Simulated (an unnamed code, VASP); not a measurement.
Ge5I3: VASP beside the unnamed code

```
CELL_PARAMETERS angstrom
5.79574 0.00000 0.00000
-2.89787 5.01926 0.00000
0.00000 0.00000 9.79504
ATOMIC_POSITIONS crystal
Ge 0.50000 0.00000 0.50000
Ge 0.00000 0.50000 0.50000
Ge 0.50000 0.50000 0.50000
Ge 0.00000 0.00000 0.70079
Ge 0.00000 0.00000 0.29921
I 0.50000 0.00000 0.00000
I 0.00000 0.50000 0.00000
I 0.50000 0.50000 0.00000
```

Alike in both runs: task relaxation of cell and atoms; functional PBE; k mesh 3 × 3 × 2; occupations gaussian, width 0.1 eV; no spin polarisation.

```csv
,VASP,unnamed code
version,VASP 6.6.1,unnamed code
potentials or method,"VASP PAW PBE potentials, release 64 (Ge_d, I), cutoff 600 eV","scalar-relativistic, plane waves, PAW"
valence electrons in the cell,91,121
```

```tsv
	VASP	unnamed code	unnamed code less VASP
gap on the k mesh at the Fermi level, each at its own relaxed structure (eV)	none	none	-
relaxed volume (Å³/atom)	28.20	28.15	-0.045
relaxed length of the cell vector where the two differ most in proportion (Å)	6.613	6.638	+0.0256
```

A gap of «none» marks a metal or a gap that the smearing closes. VASP's potentials hold 91 valence electrons a cell and the unnamed code's 121, so a difference there can come from the potentials and not from the codes.

The k mesh is coarse, so the values compare programs but aren't converged. Neither program's run includes spin-orbit coupling. Noted on VASP's run: the volume moved by over 15 %.

Run times:

|  | VASP | unnamed code |
| --- | --- | --- |
| wall time | not given | 90 s |
| run on | 1 core | 1 thread |
| processor | Intel Xeon 6975P-C (Granite Rapids) | Intel Xeon Platinum 8488C (Sapphire Rapids) |
| launch command | `mpirun -np 1 vasp_std > vasp.out` | `dft run input.yaml --threads 1 --pin off --max-ram 2560MiB --backend cpu --events-out ev --progress --plain --runs-dir out` |

Each time is that of a single run on a shared host, so it is rough. The unnamed code's time covers its whole relaxation, of 12 steps. The unnamed code was a development build. These times show the scale of the cost.
